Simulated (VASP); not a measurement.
# Na2Ga (I4_1/amd) in VASP: further runs

Runs on Na2Ga. Level: PBE. Tasks: single point, relaxation of cell and atoms.

Everything below comes from runs of VASP 6.6.1. Logs are shortened: lines on timing, memory, paths and dates and some standing lists are left out, and cuts for length are marked.

## (1) The cell of the first run

It takes space group I4_1/amd (No. 141, tetragonal). Conventional cell: a = 3.429 Å, b = 3.429 Å, c = 29.172 Å, α = 90.00°, β = 90.00°, γ = 90.00°. Within 4.1 Å of Na (site symmetry 2mm) lie 4 Ga at 3.14 Å and 7 Na at 3.43 to 3.99 Å. Within 4.1 Å of Ga (site symmetry -4m2) lie 8 Na at 3.14 Å and 4 Ga at 3.43 Å.

## (2) Single point, PBE

Contents of INCAR:

```
SYSTEM = Na2Ga
PREC = Accurate ; ENCUT = 520
EDIFF = 1E-6 ; ISMEAR = 0
SIGMA = 0.1 ; LREAL = .False.
LASPH = .True. ; NELM = 80
ALGO = Fast ; ISIF = 2
LWAVE = .False. ; LCHARG = .True.
GGA = PE ; LELF = .True.
LVHAR = .True. ; NBANDS = 36
```

Contents of KPOINTS:

```
Automatic mesh
0
Gamma
  6 6 6
  0 0 0
```

Contents of POSCAR:

```
Na2Ga
1.0
   -1.7144149946      1.7144149946     14.5857526221
    1.7144149946     -1.7144149946     14.5857526221
    1.7144149946      1.7144149946    -14.5857526221
Na Ga
4 2
Direct
    0.4315486646      0.4315486646      0.0000000000
    0.1815486646      0.6815486646      0.5000000000
    0.3184513354      0.8184513354      0.5000000000
    0.5684513354      0.5684513354      0.0000000000
    0.0000000000      0.0000000000      0.0000000000
    0.7500000000      0.2500000000      0.5000000000
```

Potentials or basis: VASP PAW PBE potentials, release 64 (Na_pv, Ga_d).

Started as:

```sh
$ cat potpaw_PBE.64/Na_pv/POTCAR potpaw_PBE.64/Ga_d/POTCAR > POTCAR
$ mpirun -np 1 vasp_std > vasp.out
```

OUTCAR:

```text
SYSTEM = Na2Ga
   PREC = Accurate
   ENCUT = 520
   EDIFF = 1E-6
   ISMEAR = 0
   LREAL = .False.
   LASPH = .True.
   NELM = 80
   ISIF = 2
   GGA = PE

 ion  position               nearest neighbor table
   1  0.432  0.432  0.000-
   2  0.182  0.682  0.500-
   3  0.318  0.818  0.500-
   4  0.568  0.568  0.000-
   5  0.000  0.000  0.000-
   6  0.750  0.250  0.500-

  LATTYP: Found a body centered tetragonal cell.
 ALAT       =     3.4288299892
 C/A-ratio  =     8.5077140996

  Lattice vectors:

 A1 = (  -1.7144149946,   1.7144149946,  14.5857526221)
 A2 = (   1.7144149946,  -1.7144149946,  14.5857526221)
 A3 = (   1.7144149946,   1.7144149946, -14.5857526221)

Analysis of symmetry for initial positions (statically):
=====================================================================
 Subroutine PRICEL returns:
 Original cell was already a primitive cell.

 Routine SETGRP: Setting up the symmetry group for a
 body centered tetragonal supercell.

 Subroutine GETGRP returns: Found 16 space group operations
 (whereof  8 operations were pure point group operations)
 out of a pool of 16 trial point group operations.

The static configuration has the point symmetry D_2d.
 The point group associated with its full space group is D_4h.

Analysis of symmetry for dynamics (positions and initial velocities):
=====================================================================
 Subroutine PRICEL returns:
 Original cell was already a primitive cell.

 Routine SETGRP: Setting up the symmetry group for a
 body centered tetragonal supercell.

 Subroutine GETGRP returns: Found 16 space group operations
 (whereof  8 operations were pure point group operations)
 out of a pool of 16 trial point group operations.

The dynamic configuration has the point symmetry D_2d.
 The point group associated with its full space group is D_4h.

 Subroutine INISYM returns: Found 16 space group operations
 (whereof  8 operations are pure point group operations),
 and found     1 'primitive' translations

----------------------------------------------------------------------------------------

                                     Primitive cell
[... 92 lines left out ...]
   ICHARG =      2    charge: 1-file 2-atom 10-const
   ISPIN  =      1    spin polarized calculation?
   LNONCOLLINEAR =      F non collinear calculations
   LSORBIT =      F    spin-orbit coupling
   LASPH  =      T    aspherical Exc in radial PAW
   ENCUT  =  520.0 eV  38.22 Ry    6.18 a.u.  27.49 27.49 27.49*2*pi/ulx,y,z
   NELM   =     80;   NELMIN=  2; NELMDL= -5     # of ELM steps
   EDIFF  = 0.1E-05   stopping-criterion for ELM
   LREAL  =      F    real-space projection
   EDIFFG = 0.1E-04   stopping-criterion for IOM
   NSW    =      0    number of steps for IOM
   IBRION =     -1    ionic relax: 0-MD 1-quasi-New 2-CG
   NFREE  =      0    steps in history (QN), initial steepest desc. (CG)
   ISIF   =      2    stress and relaxation
   ISYM   =      2    0-nonsym 1-usesym 2-fastsym
   POTIM  = 0.5000    time-step for ionic-motion
   TEBEG  =    0.0;   TEEND  =   0.0 temperature during run
   PSTRESS=    0.0 pullay stress
   NELECT =      54.0000    total number of electrons
   NUPDOWN=      -1.0000    fix difference up-down
   EMIN   =  10.00;   EMAX   =-10.00  energy-range for DOS
   EFERMI =   0.00;   METHOD = LEGACY
   ISMEAR =     0;   SIGMA  =   0.10  broadening in eV -4-tet -1-fermi 0-gaus
   EFERMI_NEDOS =   21; number of points for ismear=-14 and -15
   IALGO  =     68    algorithm
   IMIX   =      4    mixing-type and parameters
     AMIX     =   0.40;   BMIX     =  1.00
     AMIX_MAG =   1.60;   BMIX_MAG =  1.00
  volume/ion in A,a.u.               =      28.58       192.87
  Fermi-wavevector in a.u.,A,eV,Ry     =   1.113779  2.104738 16.878088  1.240504
  Thomas-Fermi vector in A             =   2.250368
   LORBIT       =      0    0 simple, 1 ext, 2 COOP (PROOUT), +10 PAW based schemes
   GGA     = PE    functional components
   LHFCALC =     F    Hartree Fock is set to
   AEXX    =    0.0000 exact exchange contribution
   IVDW    =     0    specifies the selected vdW correction
   LEPSILON=     F    determine dielectric tensor
   LRPA    =     F    only Hartree local field effects (RPA)
 non-spin polarized calculation
 RMM-DIIS sequential band-by-band and
 Gauss-broadening in eV      SIGMA  =   0.10
  energy-cutoff  :      520.00
  volume of cell :      171.48
 maximum number of plane-waves:      4638
 NGX is ok and might be reduce to   112

 number of electron      53.9999978 magnetization

 Free energy of the ion-electron system (eV)
  ---------------------------------------------------
  ext. energy  EPLUGINS =         0.00000000
  ---------------------------------------------------
  free energy    TOTEN  =       -10.76907950 eV

  energy without entropy =      -10.75608971  energy(sigma->0) =      -10.76258460

 E-fermi :   1.3776     XC(G=0):  -7.7276

 val. band max:        1.3490801714   @ k =  -0.1667   0.1667   0.1667
 cond. band min:       1.3836766443   @ k =   0.5000   0.5000   0.1667
 fundamental gap:      0.0345964729
 Fermi energy:         1.3776342016

 k-point     1 :       0.0000    0.0000    0.0000
  band No.  band energies     occupation
      1     -23.0998      2.00000
      2     -23.0936      2.00000
      3     -23.0838      2.00000
      4     -23.0775      2.00000
      5     -23.0687      2.00000
      6     -23.0687      2.00000
[... 925 lines left out ...]
     35       7.5276      0.00000
     36       8.0205      0.00000

 [... further k-points ...]
[... 5 lines left out ...]
  --------------------------------------------------------------------------------------
  -------------------------------------------------------------------------------------
  Total        0.0508286      0.0508286      0.0441498      0.0000000      0.0000000      0.0000000
  in kB        0.4748951      0.4748951      0.4124948      0.0000000      0.0000000      0.0000000
  external PRESSURE =       0.4540950 kB  Pullay stress =       0.0000000 kB

 VOLUME and BASIS-vectors are now :
 -----------------------------------------------------------------------------
  energy-cutoff  :      520.00
  volume of cell :      171.48
      direct lattice vectors                 reciprocal lattice vectors
    -1.714414995  1.714414995 14.585752622     0.000000000  0.291644673  0.034280027
     1.714414995 -1.714414995 14.585752622     0.291644673  0.000000000  0.034280027
     1.714414995  1.714414995-14.585752622     0.291644673  0.291644673  0.000000000

 POSITION                                       TOTAL-FORCE (eV/Angst)
 -----------------------------------------------------------------------------------
      0.00000      0.00000     12.58892        -0.000000     -0.000000     -0.001115
      1.71441      0.00000      5.29605        -0.000000      0.000000     -0.001115
      1.71441      0.00000      9.28970         0.000000      0.000000      0.001115
      0.00000      0.00000     16.58258         0.000000      0.000000      0.001115
      0.00000      0.00000      0.00000        -0.000000     -0.000000     -0.000000
      0.00000      1.71441      7.29288        -0.000000     -0.000000     -0.000000
 -----------------------------------------------------------------------------------
    total drift:                               -0.000000      0.000000      0.000000

  FREE ENERGIE OF THE ION-ELECTRON SYSTEM (eV)
  ---------------------------------------------------
  free  energy   TOTEN  =       -10.7690794973 eV

  energy  without entropy=      -10.7560897059  energy(sigma->0) =      -10.76258460
```

Run time: 35 min. Hardware: 1 thread of AMD EPYC 9R45 (Zen 5), shared host; peak memory 2.1 GiB.

Results:

- Free energy: -10.7691 eV
- Pressure: 0.0 GPa
- Band gap on the k mesh: zero (bands 27 and 28 overlap by 1.51 eV)

Levels at points of the mesh, in eV from the Fermi level:
```csv
k point,band 23,band 24,band 25,band 26,band 27,band 28,band 29,band 30,band 31,band 32
"(0.00, 0.00, 0.00)",-7.10,-7.06,-2.97,-1.91,-1.55,0.93,2.14,4.94,4.94,4.94
"(0.50, 0.00, 0.00)",-5.12,-5.11,-2.11,-2.06,-0.30,-0.04,1.12,1.36,1.96,2.54
"(0.50, 0.50, 0.00)",-3.20,-3.20,-0.25,-0.25,-0.25,-0.25,1.87,1.87,3.37,3.37
"(0.50, 0.50, 0.50)",-7.08,-7.08,-2.65,-2.65,-0.35,-0.35,3.76,3.76,4.93,4.93
```

## (3) Relaxation of cell and atoms, PBE

This run uses another cell than the first one, of 19.90 Å³/atom.

Contents of INCAR:

```
SYSTEM = Na2Ga
PREC     = Accurate       ! precision mode
ENCUT    = 600            ! plane-wave cutoff, eV
EDIFF    = 1E-6           ! SCF threshold, eV
ISMEAR   = 0              ! smearing method
SIGMA    = 0.1            ! smearing width, eV
LREAL    = .FALSE.        ! projectors in reciprocal space
LASPH    = .TRUE.         ! aspherical terms in the spheres
NELM     = 80             ! most SCF steps
ALGO     = Fast           ! electronic algorithm
ISIF     = 3              ! what is computed and relaxed
LWAVE    = .FALSE.        ! write WAVECAR
LCHARG   = .FALSE.        ! write CHGCAR
GGA      = PE             ! functional
IBRION   = 2              ! ionic algorithm
NSW      = 90             ! ionic steps
EDIFFG   = -0.04          ! ionic threshold
```

Contents of KPOINTS:

```
regular mesh
0
G
  6 6 6
  0 0 0
```

Contents of POSCAR:

```
Na2Ga
1.0
   -2.0477347995      2.0477347995      7.1199232752
    2.0477347995     -2.0477347995      7.1199232752
    2.0477347995      2.0477347995     -7.1199232752
Na Ga
4 2
Direct
    0.4165000000      0.4165000000      0.0000000000
    0.1665000000      0.6665000000      0.5000000000
    0.3335000000      0.8335000000      0.5000000000
    0.5835000000      0.5835000000      0.0000000000
    0.0000000000      0.0000000000      0.0000000000
    0.7500000000      0.2500000000      0.5000000000
```

Potentials or basis: VASP PAW PBE potentials, release 64 (Na_pv, Ga_d).

Started as:

```sh
$ cat potpaw_PBE.64/Na_pv/POTCAR potpaw_PBE.64/Ga_d/POTCAR > POTCAR
$ mpirun -np 1 vasp_std > vasp.out
```

OUTCAR:

```text
SYSTEM = Na2Ga
   PREC = Accurate
   ENCUT = 600
   EDIFF = 1E-6
   ISMEAR = 0
   LREAL = .FALSE.
   LASPH = .TRUE.
   NELM = 80
   ISIF = 3
   GGA = PE
   IBRION = 2
   NSW = 90
   EDIFFG = -0.04

 ion  position               nearest neighbor table
   1  0.416  0.416  0.000-   3 2.36   3 2.36   4 2.38
   2  0.166  0.666  0.500-   4 2.36   4 2.36   3 2.38
   3  0.334  0.834  0.500-   1 2.36   1 2.36   2 2.38
   4  0.584  0.584  0.000-   2 2.36   2 2.36   1 2.38
   5  0.000  0.000  0.000-
   6  0.750  0.250  0.500-

  LATTYP: Found a body centered tetragonal cell.
 ALAT       =     4.0954695990
 C/A-ratio  =     3.4769752787

  Lattice vectors:

 A1 = (  -2.0477347995,   2.0477347995,   7.1199232752)
 A2 = (   2.0477347995,  -2.0477347995,   7.1199232752)
 A3 = (   2.0477347995,   2.0477347995,  -7.1199232752)

Analysis of symmetry for initial positions (statically):
=====================================================================
 Subroutine PRICEL returns:
 Original cell was already a primitive cell.

[... 190 lines left out ...]
  Total        4.5402649      4.5402649     10.3284639      0.0000000      0.0000000      0.0000000
  in kB       60.9128677     60.9128677    138.5682047      0.0000000      0.0000000      0.0000000
  external PRESSURE =      86.7979800 kB  Pullay stress =       0.0000000 kB
[... 101 lines left out ...]
  FREE ENERGIE OF THE ION-ELECTRON SYSTEM (eV)
  ---------------------------------------------------
  free  energy   TOTEN  =        -9.3412992647 eV

  energy  without entropy=       -9.3336498493  energy(sigma->0) =       -9.33747456

[... ionic steps 4 to 14 ...]

--------------------------------------- Ionic step       15  -------------------------------------------

 number of electron      53.9999914 magnetization

------------------------ aborting loop because EDIFF is reached ----------------------------------------
[... 75 lines left out ...]
--------------------------------------- Ionic step       17  -------------------------------------------

 number of electron      53.9999889 magnetization

 Free energy of the ion-electron system (eV)
  ---------------------------------------------------
  ext. energy  EPLUGINS =         0.00000000
  ---------------------------------------------------
  free energy    TOTEN  =       -10.37953885 eV

  energy without entropy =      -10.36194462  energy(sigma->0) =      -10.37074173

 E-fermi :   1.4281     XC(G=0):  -7.8438

 val. band max:        1.4127500365   @ k =   0.3333  -0.0000   0.0000
 cond. band min:       1.4400996119   @ k =   0.3333   0.1667   0.0000
 fundamental gap:      0.0273495754
 Fermi energy:         1.4280771855

 k-point     1 :       0.0000    0.0000    0.0000
  band No.  band energies     occupation
      1     -23.1048      2.00000
      2     -23.0566      2.00000
      3     -23.0479      2.00000
      4     -23.0240      2.00000
      5     -23.0240      2.00000
      6     -23.0040      2.00000
[... 829 lines left out ...]
     31       4.8060      0.00000
     32       4.8842      0.00000

 [... further k-points ...]
[... 5 lines left out ...]
  --------------------------------------------------------------------------------------
  -------------------------------------------------------------------------------------
  Total       -0.1071889     -0.1071889      0.0759210      0.0000000      0.0000000      0.0000000
  in kB       -1.0293582     -1.0293582      0.7290854      0.0000000      0.0000000      0.0000000
  external PRESSURE =      -0.4432103 kB  Pullay stress =       0.0000000 kB
[... 21 lines left out ...]
  FREE ENERGIE OF THE ION-ELECTRON SYSTEM (eV)
  ---------------------------------------------------
  free  energy   TOTEN  =       -10.3795388524 eV

  energy  without entropy=      -10.3619446167  energy(sigma->0) =      -10.37074173

 reached required accuracy - stopping structural energy minimisation
```

Wall time 54 min (1 thread of AMD EPYC 9R45 (Zen 5), shared host); peak memory 0.62 GiB.

What came out:

```
Free energy                           : -10.3795 eV
Relaxed volume                        : 27.81 Å³/atom
Relaxed cell                          : a = 11.746 Å, b = 11.746 Å, c = 11.746 Å, α = 161.28°, β = 161.28°, γ = 26.59°
Space group after relaxing (to 0.1 Å) : I4_1/amd (No. 141)
Energy gained by relaxing             : 377.8 meV/atom
Ionic steps                           : 17
Pressure after relaxing               : 0.0 GPa
Largest force after relaxing          : 0.037 eV/Å
Band gap on the k mesh                : zero (bands 27 and 28 overlap by 2.54 eV)
```

Forces in eV/Å, atoms in the order of the input:
```
Na   0.000  0.000 -0.037
Na   0.000  0.000 -0.037
Na   0.000  0.000  0.037
Na   0.000  0.000  0.037
Ga   0.000  0.000  0.000
Ga   0.000  0.000  0.000
```

The path:
```csv
step,energy change (eV),largest force (eV/Å),pressure (GPa),volume (Å³)
1,0.0000,0.0821,8.68,119.42
2,-0.8565,0.2019,3.43,138.95
3,-1.2287,0.2981,0.46,161.78
4,-1.2704,0.3283,-0.35,172.36
5,-1.2718,0.3367,-0.53,175.50
6,-1.3729,0.3513,-0.58,174.31
7,-1.6765,0.3468,-0.49,169.99
8,-2.1493,0.0354,0.93,158.26
9,0.2322,1.8351,11.00,125.52
10,-2.1568,0.2324,1.63,155.42
11,-2.2439,0.1758,0.77,161.57
12,-2.2495,0.1609,0.36,163.92
13,-2.2499,0.1590,0.44,163.47
14,-2.2604,0.1110,0.24,164.93
15,-2.2651,0.0645,0.06,166.39
16,-2.2654,0.0507,0.01,166.82
17,-2.2669,0.0368,-0.04,166.84
```

Final structure:
```
CELL_PARAMETERS angstrom
-1.91013 1.91013 11.43166
1.91013 -1.91013 11.43166
1.91013 1.91013 -11.43166
ATOMIC_POSITIONS crystal
Na 0.43177 0.43177 0.00000
Na 0.18177 0.68177 0.50000
Na 0.31823 0.81823 0.50000
Na 0.56823 0.56823 0.00000
Ga 0.00000 0.00000 0.00000
Ga 0.75000 0.25000 0.50000
```

Levels at points of the mesh, in eV from the Fermi level:
```csv
k point,band 25,band 26,band 27,band 28,band 29,band 30
"(0.00, 0.00, 0.00)",-2.65,-0.59,-0.25,3.22,3.22,3.22
"(0.50, 0.00, 0.00)",-2.15,-1.95,-0.43,0.09,1.24,1.83
"(0.50, 0.50, 0.00)",-0.64,-0.64,-0.63,-0.63,1.35,1.35
"(0.50, 0.50, 0.50)",-2.03,-2.03,1.85,1.85,3.17,3.17
```

Caveat: the volume moved by over 15 % at a fixed basis, so the end points are rough.

The gap in the log of VASP goes by the Fermi energy; the results here count the filled bands.